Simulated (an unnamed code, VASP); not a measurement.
**ZnO: VASP beside the unnamed code**

```
Zn O
1.0
     3.24931    0.00000    0.00000
    -1.62465    2.81398    0.00000
     0.00000    0.00000    5.20571
Zn O
2 2
Direct
  0.33242 0.68030 0.49581
  0.67146 0.34012 0.00585
  0.65687 0.33523 0.38928
  0.33020 0.64814 0.87659
```

Alike in both runs: task single point; functional r2SCAN; k mesh 6 × 6 × 4; no spin polarisation.

|  | VASP | unnamed code |
| --- | --- | --- |
| version | VASP 6.6.1 | unnamed code |
| potentials or method | VASP PAW PBE potentials, release 64 (Zn, O), cutoff 520 eV | plane waves, PAW |
| occupations | gaussian, width 0.01 eV | fixed |
| valence electrons in the cell | 36 | 36 |

The unnamed code gave:

- pressure (GPa): -0.9
- traceless stress, the component that is largest in VASP (GPa): -1.34
- rms of the force components (eV/Å): 0.313

**Question.** Estimate VASP's values.

**Answer.** Pressure (GPa): 0.1; traceless stress, the component that is largest in VASP (GPa): -1.42; rms of the force components (eV/Å): 0.323.

VASP's potentials were made for PBE, not for r2SCAN. Atom by atom the forces differ by 0.016 eV/Å (rms over components). The unnamed code's warnings: stress scf threshold loose.
